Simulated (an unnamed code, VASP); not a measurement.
# Two plane-wave programs on NaF

```
Na F
1.0
     0.00000    2.31440    2.31440
     2.31440    0.00000    2.31440
     2.31440    2.31440    0.00000
Na F
1 1
Direct
  0.00000 0.00000 0.00000
  0.50000 0.50000 0.50000
```

Alike in both runs: functional PBE; dispersion D3(BJ); k mesh 8 × 8 × 8; occupations gaussian, width 0.02 eV; no spin polarisation.

The unnamed code relaxed the structure, and its values are those at the end. VASP's run is a single point on that final structure, the one shown.

|  | VASP | unnamed code |
| --- | --- | --- |
| version | VASP 6.6.1 | unnamed code |
| potentials or method | VASP PAW PBE potentials, release 64 (Na_pv, F) | scalar-relativistic, plane waves, PAW |
| plane-wave cutoff (eV) | 600 | 420 |
| valence electrons in the cell | 14 | 16 |

|  | VASP | unnamed code | unnamed code less VASP |
| --- | --- | --- | --- |
| gap on the k mesh at the Fermi level (eV) | 6.32 | 6.33 | +0.014 |
| least direct gap on the mesh (eV) | 6.32 | 6.33 | +0.014 |
| pressure (GPa) | -0.2 | 0.0 | +0.23 |

VASP's potentials hold 14 valence electrons a cell and the unnamed code's 16, so a difference there can come from the potentials and not from the codes.

Time and hardware:

|  | unnamed code | VASP |
| --- | --- | --- |
| wall time | 3.3 s | not given |
| run on | 1 thread | 1 core |
| processor | Intel Xeon Platinum 8488C (Sapphire Rapids) | Intel Xeon 8259CL |
| launch command | `dft run input.yaml --threads 1 --pin off --max-ram 2560MiB --backend cpu --events-out ev --progress --plain --runs-dir out` | `mpirun -np 1 vasp_std > vasp.out` |

Each time is that of a single run on a shared host, so it is rough. The unnamed code's time covers its whole relaxation, of 6 steps. The unnamed code was a development build. These times show the scale of the cost.
